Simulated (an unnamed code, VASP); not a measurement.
**Li: VASP beside the unnamed code**

Contents of INCAR:

```
PREC     = Accurate       # precision mode
ENCUT    = 750            # plane-wave cutoff, eV
EDIFF    = 1E-6           # SCF threshold, eV
ISMEAR   = -1             # smearing method
SIGMA    = 0.1            # smearing width, eV
LREAL    = False          # projectors in reciprocal space
LASPH    = True           # aspherical terms in the spheres
NELM     = 120            # most SCF steps
ALGO     = Normal         # electronic algorithm
ISIF     = 2              # what is computed and relaxed
LWAVE    = False          # write WAVECAR
LCHARG   = False          # write CHGCAR
GGA      = CA             # functional
NBANDS   = 14             # bands
GGA_COMPAT= False
```

Contents of KPOINTS:

```
Automatic mesh
0
Gamma
  8 8 2
```

POSCAR

```
Li
1.0
    3.0343860000      0.0000000000      0.0000000000
   -1.5171930000      2.6278553609      0.0000000000
    0.0000000000      0.0000000000     10.2162080000
Li
4
Direct
    0.0000000000      0.0000000000      0.0000000000
    0.0000000000      0.0000000000      0.5000000000
    0.3333333333      0.6666666667      0.2500000000
    0.6666666667      0.3333333333      0.7500000000
```

Input for the unnamed code:

```yaml
crystal:
  lattice:
    a: 3.034386
    b: 3.034386
    c: 10.216208
    alpha: 90.0
    beta: 90.0
    gamma: 120.0
  space_group: 194
  atoms:
    - { symbol: Li, position: [0.0, 0.0, 0.0] }
    - { symbol: Li, position: [0.3333333333333333, 0.6666666666666666, 0.25] }
kpoints:
  mp_grid:
    grid: [8, 8, 2]
hamiltonian:
  xc: lda
  pseudopotentials:
    kind: paw
scf:
  occupations:
    method: fermi_dirac
    width: 0.1
output:
  forces: true
  stress: true
  eigenvalues: true
```

Alike in both runs: task single point; functional LDA; k mesh 8 × 8 × 2; occupations fermi-dirac, width 0.1 eV; no spin polarisation.

|  | VASP | unnamed code |
| --- | --- | --- |
| version | VASP 6.6.1 | unnamed code |
| potentials or method | VASP PAW LDA potentials, release 64 (Li_sv), cutoff 750 eV | plane waves, PAW |
| valence electrons in the cell | 12 | 12 |

VASP gave:

* gap on the k mesh at the Fermi level (eV): none
* pressure (GPa): -1.0
* traceless stress, the component that is largest in VASP (GPa): -0.67

**Question.** Estimate the unnamed code's values.

**Answer.** gap on the k mesh at the Fermi level (eV): none; pressure (GPa): -0.9; traceless stress, the component that is largest in VASP (GPa): -0.67.

LDA's correlation is that of Perdew and Zunger in VASP and of Perdew and Wang (1992) in the unnamed code. A gap of «none» marks a metal or a gap that the smearing closes.
